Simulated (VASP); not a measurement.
# C (C2/m) in VASP: vibrations by perturbation theory with LDA

Aim: the vibrations by perturbation theory of C with LDA.

All numbers are computed with VASP 6.6.1; they aren't measurements. Logs are shortened: lines on timing, memory, paths and dates and some standing lists are left out, and cuts for length are marked.

**1. The cell of the first run**

The typed cell holds 2 atoms: a = 2.426 Å, b = 2.426 Å, c = 3.206 Å, α = 112.22°, β = 112.22°, γ = 60.00°.

**2. Vibrations by perturbation theory, LDA**

File INCAR:

```
  PREC = Accurate
  ENCUT = 520
  EDIFF = 1E-8
  ISMEAR = 0
  SIGMA = 0.01
  LREAL = F
  LASPH = T
  NELM = 60
  ALGO = Normal
  ISIF = 2
  LWAVE = F
  LCHARG = T
  NBANDS = 11
  IBRION = 8
  NSW = 1
  LEPSILON = T
```

File KPOINTS:

```
Automatic mesh
0
Gamma
  18 18 12
```

File POSCAR:

```
C
1.0
    2.1013408372     -1.2132401557     -0.0116504820
    2.1013408372      1.2132401557     -0.0116504820
   -1.3839266560      0.0000000000      2.8923846034
C
2
Direct
    0.8336711118      0.8336711118      0.0010088487
    0.1663288882      0.1663288882      0.9989911513
```

Potentials or basis: VASP PAW LDA potentials, release 64 (C).

The run is started by

```sh
> cat potpaw_LDA.64/C/POTCAR > POTCAR
> mpirun -np 1 vasp_std > vasp.out
```

OUTCAR:

```text
PREC = Accurate
   ENCUT = 520
   EDIFF = 1E-8
   ISMEAR = 0
   LREAL = F
   LASPH = T
   NELM = 60
   ISIF = 2
   IBRION = 8
   NSW = 1
   LEPSILON = T

 ion  position               nearest neighbor table
   1  0.834  0.834  0.001-   2 1.40   2 1.40   2 1.40
   2  0.166  0.166  0.999-   1 1.40   1 1.40   1 1.40

  LATTYP: Found a base centered monoclinic cell.
 ALAT       =     4.2027462678
 B/A-ratio  =     0.5773558899
 C/A-ratio  =     0.7629349334
 COS(beta)  =    -0.4366054863

  Lattice vectors:

 A1 = (   2.1013408372,  -1.2132401557,  -0.0116504820)
 A2 = (   2.1013408372,   1.2132401557,  -0.0116504820)
 A3 = (  -1.3839266560,   0.0000000000,   2.8923846034)

Analysis of symmetry for initial positions (statically):
=====================================================================
 Subroutine PRICEL returns:
 Original cell was already a primitive cell.

 Routine SETGRP: Setting up the symmetry group for a
 base centered monoclinic supercell.

 Subroutine GETGRP returns: Found  4 space group operations
 (whereof  4 operations were pure point group operations)
 out of a pool of  4 trial point group operations.

The static configuration has the point symmetry C_2h.

Analysis of symmetry for dynamics (positions and initial velocities):
=====================================================================
 Subroutine PRICEL returns:
 Original cell was already a primitive cell.

 Routine SETGRP: Setting up the symmetry group for a
 base centered monoclinic supercell.

 Subroutine GETGRP returns: Found  4 space group operations
 (whereof  4 operations were pure point group operations)
 out of a pool of  4 trial point group operations.

The dynamic configuration has the point symmetry C_2h.

 Subroutine INISYM returns: Found  4 space group operations
 (whereof  4 operations are pure point group operations),
 and found     1 'primitive' translations

[... 574 lines left out ...]
          83.027517     0.000000    -3.359141
           0.000000    47.192639     0.000000
          -3.359150     0.000000    16.602622
 ------------------------------------------------------

 PIEZOELECTRIC TENSOR (including local field effects)  for field in x, y, z        (e  Angst)
          XX          YY          ZZ          XY          YZ          ZX
  --------------------------------------------------------------------------------
  x     0.00000     0.00000     0.00000     0.00000     0.00000     0.00000
  y     0.00000     0.00000     0.00000     0.00000     0.00000     0.00000
  z     0.00000     0.00000     0.00000     0.00000     0.00000     0.00000

 PIEZOELECTRIC TENSOR (including local field effects)  for field in x, y, z        (C/m^2)
          XX          YY          ZZ          XY          YZ          ZX
  --------------------------------------------------------------------------------
  x     0.00000     0.00000     0.00000     0.00000     0.00000     0.00000
  y     0.00000     0.00000     0.00000     0.00000     0.00000     0.00000
  z     0.00000     0.00000     0.00000     0.00000     0.00000     0.00000

 BORN EFFECTIVE CHARGES (including local field effects) (in |e|, cummulative output)
 ---------------------------------------------------------------------------------
 ion    1
    1     0.00000     0.00000     0.00000
    2     0.00000     0.00000     0.00000
    3     0.00000     0.00000     0.00000
 ion    2
    1     0.00000     0.00000     0.00000
    2     0.00000     0.00000     0.00000
    3     0.00000     0.00000     0.00000

 INTERNAL STRAIN TENSOR FOR ION    2 for displacements in x,y,z  (eV/Angst):
          X           Y           Z          XY          YZ          ZX
  --------------------------------------------------------------------------------
  x   -15.20964    15.17919     0.03779     0.00000     0.00000     0.36686
  y     0.00000     0.00000     0.00000    15.08843     0.20388     0.00000
  z    -0.05029    -0.54619     1.20132     0.00000     0.00000    -0.02014

 SECOND DERIVATIVES (NOT SYMMETRIZED)
 ------------------------------------
               1X          1Y          1Z          2X          2Y          2Z
  1X   -59.694149    0.000000    0.271055   59.694149    0.000000   -0.271055
  1Y     0.000000  -59.199536    0.000000    0.000000   59.199536    0.000000
  1Z     0.269975    0.000000  -16.264613   -0.269975    0.000000   16.264613
  2X    59.694149    0.000000   -0.271055  -59.694149    0.000000    0.271055
  2Y     0.000000   59.199536    0.000000    0.000000  -59.199536    0.000000
  2Z    -0.269975    0.000000   16.264613    0.269975    0.000000  -16.264613

 Eigenvectors and eigenvalues of the dynamical matrix
 ----------------------------------------------------

   1 f  =   49.288789 THz   309.690598 2PiTHz 1644.097046 cm-1   203.841962 meV
             X         Y         Z           dx          dy          dz
      3.502258  0.000000 -0.016507    -0.707093   -0.000000    0.004404
     -0.683503  0.000000  2.885591     0.707093    0.000000   -0.004404
[... 16 lines left out ...]
   5 f  =    0.000000 THz     0.000003 2PiTHz    0.000015 cm-1     0.000002 meV
             X         Y         Z           dx          dy          dz
      3.502258  0.000000 -0.016507     0.689136    0.158243   -0.007148
     -0.683503  0.000000  2.885591     0.689136    0.158243   -0.007148

   6 f/i=    0.000001 THz     0.000004 2PiTHz    0.000022 cm-1     0.000003 meV
             X         Y         Z           dx          dy          dz
      3.502258  0.000000 -0.016507     0.157455   -0.687796   -0.046309
     -0.683503  0.000000  2.885591     0.157455   -0.687796   -0.046309

--------------------------------------------------------------------------------------------------------

 MACROSCOPIC STATIC DIELECTRIC TENSOR IONIC CONTRIBUTION
 ------------------------------------------------------
           0.000000     0.000000     0.000000
           0.000000     0.000000     0.000000
           0.000000     0.000000     0.000000
 ------------------------------------------------------

 ELASTIC MODULI CONTR FROM IONIC RELAXATION (kBar)
 Direction    XX          YY          ZZ          XY          YZ          ZX
 --------------------------------------------------------------------------------
 XX        -422.2201    420.8987      2.0083      0.0000      0.0000     10.1671
 YY         420.8987   -421.9632      2.7949     -0.0000     -0.0000    -10.2205
 ZZ           2.0083      2.7949     -9.6712      0.0000      0.0000      0.1234
 XY           0.0000     -0.0000      0.0000   -418.8946     -5.6602     -0.0000
 YZ           0.0000     -0.0000      0.0000     -5.6602     -0.0765     -0.0000
 ZX          10.1671    -10.2205      0.1234     -0.0000     -0.0000     -0.2479
 --------------------------------------------------------------------------------

 PIEZOELECTRIC TENSOR IONIC CONTR  for field in x, y, z        (C/m^2)
          XX          YY          ZZ          XY          YZ          ZX
  --------------------------------------------------------------------------------
  x     0.00000     0.00000     0.00000     0.00000     0.00000     0.00000
  y     0.00000     0.00000     0.00000     0.00000     0.00000     0.00000
  z     0.00000     0.00000     0.00000     0.00000     0.00000     0.00000
```

stdout:

```text
POSCAR found type information on POSCAR C
 POSCAR found :  1 types and       2 ions
 scaLAPACK will be used
 LDA part: xc-table for (Slater(with rela. corr.)+CA(PZ))
 , standard interpolation
 POSCAR, INCAR and KPOINTS ok, starting setup
 FFT: planning ... GRIDC
 FFT: planning ... GRID_SOFT
 FFT: planning ... GRID
[... 30 lines left out ...]
 force on displaced ion       1 direction 1 : -59.694   0.000   0.271
 Born effective charge ion    1 direction 1 :  -0.022   0.000  -0.028
 Linear response progress:
 first order change of Fermi-energy   0.94159E-04
 force on displaced ion       1 direction 2 :   0.008 -59.200  -0.000
 Born effective charge ion    1 direction 2 :  -0.126   0.017   0.007
 Linear response progress:
 first order change of Fermi-energy   0.38585E+00
 force on displaced ion       1 direction 3 :   0.270   0.000 -16.265
 Born effective charge ion    1 direction 3 :   0.012   0.000  -0.006
 Born effective charges drift removed
 Linear response finished
```

Run time: 44 min. Hardware: 1 thread of Oxide Virtual Turin-like, shared host; peak memory 0.72 GiB.

Results:

| Item | Value |
| --- | --- |
| Electronic dielectric tensor (diagonal) | 83.03, 47.19, 16.60 |
| Born charges (mean of the diagonal) | C +0.00 e |
| Highest phonon frequency at Γ | 1644 cm⁻¹ |

Phonon frequencies in cm⁻¹ (negative: imaginary):
| q point | frequencies |
| --- | --- |
| (0.000, 0.000, 0.000) | 0 0 0 858 1637 1644 |

Electronic dielectric tensor:
```
83.03  0.00 -3.36
 0.00 47.19  0.00
-3.36  0.00 16.60
```

Born effective charge tensors (e):
atom 1, C
```
0.00 0.00 0.00
0.00 0.00 0.00
0.00 0.00 0.00
```
atom 2, C
```
0.00 0.00 0.00
0.00 0.00 0.00
0.00 0.00 0.00
```

Caveat: the cell stands under pressure or tension, which shifts response properties.
